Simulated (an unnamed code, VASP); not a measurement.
# HgS2 in VASP and in the unnamed code

```xyz
6
Lattice="6.0522 0.0000 0.0000 0.0000 6.0522 0.0000 0.0000 0.0000 3.8982" Properties=species:S:1:pos:R:3 pbc="T T T"
Hg    0.0000    0.0000    0.0000
Hg    3.0261    3.0261    1.9491
S     1.8520    1.8520    0.0000
S     1.1741    4.8780    1.9491
S     4.2002    4.2002    0.0000
S     4.8780    1.1741    1.9491
```

Alike in both runs: task relaxation of cell and atoms; functional r2SCAN; k mesh 4 × 4 × 4; occupations gaussian, width 0.1 eV; no spin polarisation.

|  | VASP | unnamed code |
| --- | --- | --- |
| version | VASP 6.6.1 | unnamed code |
| potentials or method | VASP PAW PBE potentials, release 64 (Hg, S), cutoff 600 eV | scalar-relativistic, plane waves, PAW |
| valence electrons in the cell | 48 | 64 |

|  | VASP | unnamed code | unnamed code less VASP |
| --- | --- | --- | --- |
| gap on the k mesh at the Fermi level, each at its own relaxed structure (eV) | 0.24 | 0.28 | +0.044 |
| relaxed volume (Å³/atom) | 28.19 | 28.20 | +0.006 |
| relaxed length of the cell vector where the two differ most in proportion (Å) | 3.651 | 3.634 | -0.0173 |

VASP's potentials were made for PBE, not for r2SCAN. VASP's potentials hold 48 valence electrons a cell and the unnamed code's 64, so a difference there can come from the potentials and not from the codes.

Spin-orbit coupling is off throughout. Noted on VASP's run: the volume moved by over 15 %.

Time and hardware:

- unnamed code: 138 s of wall time on 1 thread of an Arm Neoverse V1, started by `dft run input.yaml --threads 1 --pin off --max-ram 2560MiB --backend cpu --events-out ev --progress --plain --runs-dir out`.

Each time is that of a single run on a host shared with other jobs, which can slow it. The unnamed code's time covers its whole relaxation, of 8 steps. The unnamed code was a development build.
